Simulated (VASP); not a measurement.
Wanted: the native input for a VASP 6.6.1 run.

| Item | Value |
| --- | --- |
| Task | relaxation of cell and atoms |
| Functional | PBE |
| Potentials or basis | VASP PAW PBE potentials, release 64 (La, N) |
| Cutoff | 600 eV |
| k mesh | 6 × 6 × 4 |
| Occupations | gaussian, width 0.1 eV |
| Spin | no spin polarisation |
| Dipole correction | no |
| Further INCAR settings | ALGO = Normal; EDIFF = 1e-06; IBRION = 2; EDIFFG = -0.04; NSW = 90; ISIF = 3 |

The structure of La3N lies in POSCAR:

```
La3N
1.0
    5.0231688100      0.0000000000      0.0000000000
   -2.5115844000      4.3501917900      0.0000000000
    0.0000000000      0.0000000000      4.7386894500
La N
3 1
Direct
    0.3333333300      0.6666666700      0.5000000000
    0.6666666700      0.3333333300      0.5000000000
    0.0000000000      0.0000000000      0.0000000000
    0.0000000000      0.0000000000      0.5000000000
```

The cell was generated, and may not be a known phase.

The input as run:

INCAR

```
PREC = Accurate ; ENCUT = 600
EDIFF = 1E-6 ; ISMEAR = 0
SIGMA = 0.1 ; LREAL = F
LASPH = T ; NELM = 60
ALGO = Normal ; ISIF = 3
LWAVE = F ; LCHARG = F
GGA = PE ; IBRION = 2
NSW = 90 ; EDIFFG = -0.04
```

KPOINTS

```
Automatic mesh
0
Gamma
  6 6 4
```

Potentials or basis: VASP PAW PBE potentials, release 64 (La, N).

Command:

```console
$ cat potpaw_PBE.64/La/POTCAR potpaw_PBE.64/N/POTCAR > POTCAR
$ mpirun -np 1 vasp_std > vasp.out
```

Results of the run:

```
Relaxed volume                        : 27.63 Å³/atom
Relaxed cell                          : a = 5.103 Å, b = 5.103 Å, c = 4.901 Å, α = 90.00°, β = 90.00°, γ = 120.00°
Space group after relaxing (to 0.1 Å) : P6/mmm (No. 191)
Energy gained by relaxing             : 28.7 meV/atom
Ionic steps                           : 3
Pressure after relaxing               : 0.0 GPa
Band gap on the k mesh                : zero (bands 19 and 20 overlap by 0.77 eV)
```

Caveat: spin-orbit coupling is left out, which moves the levels of the heavy elements.

It took 7.4 min on 1 thread of Intel Xeon 8259CL, on a shared host, peak memory 0.29 GiB.
